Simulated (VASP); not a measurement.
**Al9O: single point with PBE**

The system is Al9O, a slab with vacuum.

```
CELL_PARAMETERS angstrom
2.85354 0.00000 0.00000
-1.42677 2.47124 0.00000
0.00000 0.00000 35.76056
ATOMIC_POSITIONS crystal
Al 0.33333 0.66667 0.11186
Al 0.00000 0.00000 0.17744
Al 0.66667 0.33333 0.24303
Al 0.00000 0.00000 0.30861
Al 0.33333 0.66667 0.37363
Al 0.00000 0.00000 0.43861
Al 0.66667 0.33333 0.50473
Al 0.00000 0.00000 0.57013
Al 0.33333 0.66667 0.63647
O 0.00000 0.00000 0.66024
```

```json
{
  "Program": "VASP 6.6.1",
  "Task": "single point",
  "Functional": "PBE",
  "Potentials or basis": "VASP PAW PBE potentials, release 64 (Al, O)",
  "Cutoff": "520 eV",
  "k mesh": "9 × 9 × 1",
  "Occupations": "gaussian, width 0.1 eV",
  "Spin": "collinear spin, ferromagnetic start",
  "Starting moments": "[0.0, 0.0, 0.0, 0.0, 0.0, 0.0, 0.0, 0.0, 0.0, 2.0] μB"
}
```

The largest force is 1.778 eV/Å, the net moment is 0.00 μB per cell and the valence electrons inside the program's atomic spheres are Al 0.76, 0.77 (each value once); O 5.09.

Forces in eV/Å, atoms in the order of the input:
```
Al   0.000  0.000 -0.072
Al   0.000  0.000  0.039
Al   0.000  0.000 -0.045
Al   0.000  0.000  0.031
Al   0.000  0.000  0.002
Al   0.000  0.000  0.127
Al   0.000  0.000 -0.170
Al   0.000  0.000  0.000
Al   0.000  0.000  1.778
O    0.000  0.000 -1.690
```

Levels at points of the mesh, in eV from the Fermi level:
Spin up:
```tsv
k point	band 11	band 12	band 13	band 14	band 15	band 16	band 17	band 18	band 19	band 20
(0.00, 0.00, 0.00)	-3.98	-3.68	-3.68	-2.61	-1.16	0.40	1.94	3.27	4.12	4.96
```
Spin down:
```tsv
k point	band 13	band 14	band 15	band 16	band 17	band 18
(0.00, 0.00, 0.00)	-3.68	-2.61	-1.16	0.40	1.94	3.29
```

Wall time 11 min on 1 thread of Oxide Virtual Turin-like Processor, with other jobs on the host, peak memory 0.54 GiB.
